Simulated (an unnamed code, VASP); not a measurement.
Zr: VASP beside the unnamed code

INCAR

```
SYSTEM = Zr
  ALGO = Normal
  EDIFF = 1E-7
  ENCUT = 520
  GGA = RE
  ISIF = 2
  ISMEAR = -1
  ISPIN = 2
  LASPH = .True.
  LCHARG = .False.
  LMAXMIX = 4
  LORBIT = 11
  LREAL = .False.
  LWAVE = .False.
  MAGMOM = 1 1
  NBANDS = 23
  NELM = 150
  PREC = Accurate
  SIGMA = 0.05
```

The input KPOINTS:

```
k-points
0
Gamma
  18 18 10
  0 0 0
```

The input POSCAR:

```
Zr
1.0
    3.1643509656      0.0000000000      0.0000000000
   -1.5821754828      2.7404083227      0.0000000000
    0.0000000000      0.0000000000      5.0470280869
Zr
2
Direct
    0.3333333333      0.6666666667      0.2500000000
    0.6666666667      0.3333333333      0.7500000000
```

Input for the unnamed code:

```yaml
crystal:
  lattice:
    - [3.1643509657, 0.0, 0.0]
    - [-1.5821754828, 2.7404083228, 0.0]
    - [0.0, 0.0, 5.0470280867]
  atoms:
    - { symbol: Zr, position: [0.3333333333, 0.6666666667, 0.25], spin: 1.0 }
    - { symbol: Zr, position: [0.6666666667, 0.3333333333, 0.75], spin: 1.0 }
hamiltonian:
  xc: revpbe
  pseudopotentials:
    kind: paw
    paw:
      Zr: "pseudopotentials/Zr.paw"
basis:
  ecutwfc: 420
  fft_grid_basis: typed
kpoints:
  mp_grid: { grid: [18, 18, 10], shift: [0, 0, 0] }
magnetization:
  spin_polarized: true
scf:
  occupations: { method: fermi_dirac, width: 0.05 }
output:
  stress: true
```

Alike in both runs: task single point; functional revPBE; k mesh 18 × 18 × 10; occupations fermi-dirac, width 0.05 eV; collinear spin.

|  | VASP | unnamed code |
| --- | --- | --- |
| version | VASP 6.6.1 | unnamed code |
| potentials or method | VASP PAW PBE potentials, release 64 (Zr_sv) | plane waves (420 eV) with PAW, scalar-relativistic |
| plane-wave cutoff (eV) | 520 | 420 |
| valence electrons in the cell | 24 | 24 |

The unnamed code gave:

| Quantity | Value |
| --- | --- |
| pressure (GPa) | 8.7 |
| traceless stress, the component that is largest in VASP (GPa) | 0.56 |
| net moment per atom (μB) | 0.00 |

Q: Estimate VASP's values.

A: Pressure (GPa): 8.7; traceless stress, the component that is largest in VASP (GPa): 0.55; net moment per atom (μB): 0.00.

VASP's potentials were made for PBE, not for revPBE. The functional is the same, so the differences come from potentials, cutoffs and numerics. The unnamed code's warnings: seeded moment not kept.
